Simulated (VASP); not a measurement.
InAs, 2 atoms in the cell. The structure is cubic, space group F-43m (No. 216). Conventional cell: a = 6.109 Å, b = 6.109 Å, c = 6.109 Å, α = 90.00°, β = 90.00°, γ = 90.00°. In (site symmetry -43m) has 4 As at 2.65 Å within 3.5 Å. As (site symmetry -43m) has 4 In at 2.65 Å within 3.5 Å. 

* Program: VASP 6.6.1
* Task: single point
* Functional: HSE06
* Potentials or basis: VASP PAW PBE potentials, release 64 (In_d, As)
* Cutoff: 520 eV
* k mesh: 4 × 4 × 4
* Occupations: fermi-dirac, width 0.02 eV
* Spin: no spin polarisation
* Dipole correction: no
* Grid for exact exchange (PRECFOCK): Normal
* Further INCAR settings: ALGO = Normal; EDIFF = 1e-06; NBANDS = 16
* Share of exact exchange: 0.25
* Screening parameter: 0.2079 1/Å

Potentials or basis: VASP PAW PBE potentials, release 64 (In_d, As).

Command:

```sh
$ cat potpaw_PBE.64/In_d/POTCAR potpaw_PBE.64/As/POTCAR > POTCAR
$ cp INCAR.step1 INCAR
$ mpirun -np 1 vasp_std > vasp.out
$ cp INCAR.step2 INCAR
$ mpirun -np 1 vasp_std > vasp.out
```

Hardware: 1 thread of Intel(R) Xeon(R) Platinum 8488C (Sapphire Rapids), with other jobs on the host.

**Question.** How long does it take, and how much memory?

**Answer.** Run time: 8.3 min on 1 thread of Intel(R) Xeon(R) Platinum 8488C (Sapphire Rapids), on a shared host, peak memory 0.29 GiB. Counts: k points 8.
